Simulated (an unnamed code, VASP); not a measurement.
TiAl3: VASP beside the unnamed code

File INCAR:

```
SYSTEM = TiAl3
PREC = Accurate
ENCUT = 600
EDIFF = 1E-7
ISMEAR = -1
SIGMA = 0.05
LREAL = .FALSE.
LASPH = .TRUE.
NELM = 80
ALGO = Fast
ISIF = 3
LWAVE = .FALSE.
LCHARG = .FALSE.
GGA = RP
IVDW = 12
IBRION = 2
NSW = 60
EDIFFG = -0.01
```

The input KPOINTS:

```
Automatic mesh
0
G
  10 10 10
  0 0 0
```

Contents of POSCAR:

```
TiAl3
1.0
   -1.9111067713      1.9111067713      4.2806687947
    1.9111067713     -1.9111067713      4.2806687947
    1.9111067713      1.9111067713     -4.2806687947
Ti Al
1 3
Direct
    0.0000000000      0.0000000000      0.0000000000
    0.2500000000      0.7500000000      0.5000000000
    0.7500000000      0.2500000000      0.5000000000
    0.5000000000      0.5000000000      0.0000000000
```

The input input.yaml:

```yaml
crystal:
  lattice:
    - [-1.9111067713, 1.9111067713, 4.2806687947]
    - [1.9111067713, -1.9111067713, 4.2806687947]
    - [1.9111067713, 1.9111067713, -4.2806687947]
  atoms:
    - { symbol: Ti, position: [0.0, 0.0, 0.0] }
    - { symbol: Al, position: [0.25, 0.75, 0.5] }
    - { symbol: Al, position: [0.75, 0.25, 0.5] }
    - { symbol: Al, position: [0.5, 0.5, 0.0] }
hamiltonian:
  xc: rpbe
  pseudopotentials: { kind: paw }
  dispersion: d3bj
kpoints:
  mp_grid: { grid: [10, 10, 10] }
scf:
  occupations: { method: fermi_dirac, width: 0.05 }
output:
  forces: true
  stress: true
  eigenvalues: true
  write_density: true
  write_potential: true
  elf: true
  volumetric_format: npy
relax:
  f_tol: 0.01
  max_steps: 40
  cell: { stress_tol: 0.05 }
```

Alike in both runs: task relaxation of cell and atoms; functional RPBE; dispersion D3(BJ); k mesh 10 × 10 × 10; occupations fermi-dirac, width 0.05 eV; no spin polarisation.

```csv
,VASP,unnamed code
version,VASP 6.6.1,unnamed code
potentials or method,"VASP PAW PBE potentials, release 64 (Ti_sv, Al)",unnamed-code PAW
plane-wave cutoff (eV),600,420
valence electrons in the cell,21,21
```

```csv
,VASP,unnamed code,unnamed code less VASP
"gap on the k mesh at the Fermi level, each at its own relaxed structure (eV)",none,none,-
relaxed volume (Å³/atom),13.02,13.04,+0.018
relaxed cell length with the largest relative difference (Å),4.753,4.756,+0.0023
```

VASP's potentials were made for PBE, not for RPBE. A gap of «none» marks a metal or a gap that the smearing closes.

Noted on VASP's run: the volume moved by over 15 %. Noted on the unnamed code's run: the volume moved by over 15 %; the plane-wave basis is chosen anew once the cell has moved, so the energies of steps on either side of that aren't comparable.

Time and hardware:

- unnamed code: 10 s of wall time on 2 threads of an AMD EPYC 9R45 (Zen 5), started by `dft run input.yaml --threads 2 --pin off --max-ram 5632MiB --backend cpu --events-out ev --progress --plain --runs-dir out`.

Each run was timed once on a host shared with other jobs, which can slow it. The unnamed code's time covers its whole relaxation, of 8 steps. The unnamed code was a development build.
